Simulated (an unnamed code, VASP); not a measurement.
# Two plane-wave programs on B3H5

Contents of POSCAR:

```
B3H5
1.0
    3.8278145037     -4.6740872546      0.0000000000
    3.8278145037      4.6740872546      0.0000000000
    0.0000000000      0.0000000000      8.5966560600
B H
12 20
Direct
    0.3020413700      0.6979586300      0.1330806000
    0.6979586300      0.3020413700      0.6330806000
    0.3917480300      0.9763132100      0.2090096300
    0.6082519700      0.0236867900      0.7090096300
    0.0236867900      0.6082519700      0.2090096300
    0.9763132100      0.3917480300      0.7090096300
    0.1768818100      0.0370864700      0.3247428500
    0.8231181900      0.9629135300      0.8247428500
    0.9629135300      0.8231181900      0.3247428500
    0.0370864700      0.1768818100      0.8247428500
    0.2412204600      0.7587795400      0.3247780200
    0.7587795400      0.2412204600      0.8247780200
    0.2415398100      0.1080688700      0.1825081400
    0.7584601900      0.8919311300      0.6825081400
    0.8919311300      0.7584601900      0.1825081400
    0.1080688700      0.2415398100      0.6825081400
    0.3570928300      0.8913708000      0.0612524800
    0.6429071700      0.1086292000      0.5612524800
    0.1086292000      0.6429071700      0.0612524800
    0.8913708000      0.3570928300      0.5612524800
    0.4213811900      0.5786188100      0.0874152000
    0.5786188100      0.4213811900      0.5874152000
    0.5823446200      0.0725658300      0.2070726000
    0.4176553800      0.9274341700      0.7070726000
    0.6784235800      0.3215764200      0.9314867400
    0.3215764200      0.6784235800      0.4314867400
    0.1874302300      0.2343862500      0.9139330200
    0.8125697700      0.7656137500      0.4139330200
    0.7656137500      0.8125697700      0.9139330200
    0.2343862500      0.1874302300      0.4139330200
    0.0725658300      0.5823446200      0.7070726000
    0.9274341700      0.4176553800      0.2070726000
```

Contents of INCAR.step1:

```
SYSTEM = B3H5
ALGO     = Normal         ! electronic algorithm
EDIFF    = 1E-4           ! SCF threshold, eV
ENCUT    = 520            ! plane-wave cutoff, eV
GGA      = PE             ! functional
ISMEAR   = -1             ! smearing method
LASPH    = .True.         ! aspherical terms in the spheres
LCHARG   = .False.        ! write CHGCAR
LREAL    = Auto         
LWAVE    = .True.         ! write WAVECAR
NBANDS   = 50             ! bands
NELM     = 100            ! most SCF steps
PREC     = Accurate       ! precision mode
SIGMA    = 0.05           ! smearing width, eV
```

Contents of INCAR.step2:

```
SYSTEM = B3H5
ALGO     = Normal         ! electronic algorithm
EDIFF    = 1E-8           ! SCF threshold, eV
ENCUT    = 520            ! plane-wave cutoff, eV
ISIF     = 2              ! what is computed and relaxed
ISMEAR   = -1             ! smearing method
ISTART   = 1            
LASPH    = .True.         ! aspherical terms in the spheres
LCHARG   = .False.        ! write CHGCAR
LEFG     = .True.       
LMIXTAU  = .True.       
LREAL    = Auto         
LWAVE    = .False.        ! write WAVECAR
METAGGA  = R2SCAN         ! meta-GGA
NBANDS   = 50             ! bands
NELM     = 100            ! most SCF steps
PREC     = Accurate       ! precision mode
SIGMA    = 0.05           ! smearing width, eV
```

Contents of KPOINTS:

```
k-points
0
Gamma
  6 6 4
  0 0 0
```

Input for the unnamed code:

```yaml
crystal:
  lattice:
    - [3.8278145037, -4.6740872546, 0.0]
    - [3.8278145037, 4.6740872546, 0.0]
    - [0.0, 0.0, 8.59665606]
  atoms:
    - { symbol: B, position: [0.30204137, 0.69795863, 0.1330806] }
    - { symbol: B, position: [0.69795863, 0.30204137, 0.6330806] }
    - { symbol: B, position: [0.39174803, 0.97631321, 0.20900963] }
    - { symbol: B, position: [0.60825197, 0.02368679, 0.70900963] }
    - { symbol: B, position: [0.02368679, 0.60825197, 0.20900963] }
    - { symbol: B, position: [0.97631321, 0.39174803, 0.70900963] }
    - { symbol: B, position: [0.17688181, 0.03708647, 0.32474285] }
    - { symbol: B, position: [0.82311819, 0.96291353, 0.82474285] }
    - { symbol: B, position: [0.96291353, 0.82311819, 0.32474285] }
    - { symbol: B, position: [0.03708647, 0.17688181, 0.82474285] }
    - { symbol: B, position: [0.24122046, 0.75877954, 0.32477802] }
    - { symbol: B, position: [0.75877954, 0.24122046, 0.82477802] }
    - { symbol: H, position: [0.24153981, 0.10806887, 0.18250814] }
    - { symbol: H, position: [0.75846019, 0.89193113, 0.68250814] }
    - { symbol: H, position: [0.89193113, 0.75846019, 0.18250814] }
    - { symbol: H, position: [0.10806887, 0.24153981, 0.68250814] }
    - { symbol: H, position: [0.35709283, 0.8913708, 0.06125248] }
    - { symbol: H, position: [0.64290717, 0.1086292, 0.56125248] }
    - { symbol: H, position: [0.1086292, 0.64290717, 0.06125248] }
    - { symbol: H, position: [0.8913708, 0.35709283, 0.56125248] }
    - { symbol: H, position: [0.42138119, 0.57861881, 0.0874152] }
    - { symbol: H, position: [0.57861881, 0.42138119, 0.5874152] }
    - { symbol: H, position: [0.58234462, 0.07256583, 0.2070726] }
    - { symbol: H, position: [0.41765538, 0.92743417, 0.7070726] }
    - { symbol: H, position: [0.67842358, 0.32157642, 0.93148674] }
    - { symbol: H, position: [0.32157642, 0.67842358, 0.43148674] }
    - { symbol: H, position: [0.18743023, 0.23438625, 0.91393302] }
    - { symbol: H, position: [0.81256977, 0.76561375, 0.41393302] }
    - { symbol: H, position: [0.76561375, 0.81256977, 0.91393302] }
    - { symbol: H, position: [0.23438625, 0.18743023, 0.41393302] }
    - { symbol: H, position: [0.07256583, 0.58234462, 0.7070726] }
    - { symbol: H, position: [0.92743417, 0.41765538, 0.2070726] }
kpoints:
  mp_grid: { grid: [6, 6, 4] }
scf:
  occupations: { method: fermi_dirac, width: 0.05 }
hamiltonian:
  xc: r2scan
  pseudopotentials: { kind: paw }
output:
  forces: true
  stress: true
  populations: true
  efg:
    quadrupole_moments_barn: { B: 0.04059, H: 0.00285783 }
    contact_densities: true
```

Alike in both runs: task electric field gradients; functional r2SCAN; k mesh 6 × 6 × 4; occupations fermi-dirac, width 0.05 eV; no spin polarisation.

|  | VASP | unnamed code |
| --- | --- | --- |
| version | VASP 6.6.1 | unnamed code |
| potentials or method | VASP PAW PBE potentials, release 64 (B, H) | plane-wave PAW, scalar-relativistic |
| plane-wave cutoff (eV) | 520 | 500 |
| valence electrons in the cell | 56 | 56 |

```csv
,VASP,unnamed code,unnamed code less VASP
gap on the k mesh at the Fermi level (eV),4.17,4.16,-0.010
pressure (GPa),-0.1,-0.1,+0.04
"traceless stress, the component that is largest in VASP (GPa)",0.05,0.04,-0.011
rms of the force components (eV/Å),0.009,0.013,+0.0035
size of Vzz on the site where it differs most (V/Å²),25.9,21.9,-3.98
```

VASP's potentials were made for PBE, not for r2SCAN. Atom by atom the forces differ by 0.009 eV/Å (rms over components).

How long it took:

- unnamed code: 180 s of wall time on 1 thread of an Arm Neoverse V1, started by `dft run input.yaml --threads 1 --pin off --max-ram 2560MiB --backend cpu --events-out ev --progress --plain --runs-dir out`.

Each time is that of a single run on a host shared with other jobs, which can slow it. A time includes anything else that the run computed. The unnamed code was a development build.
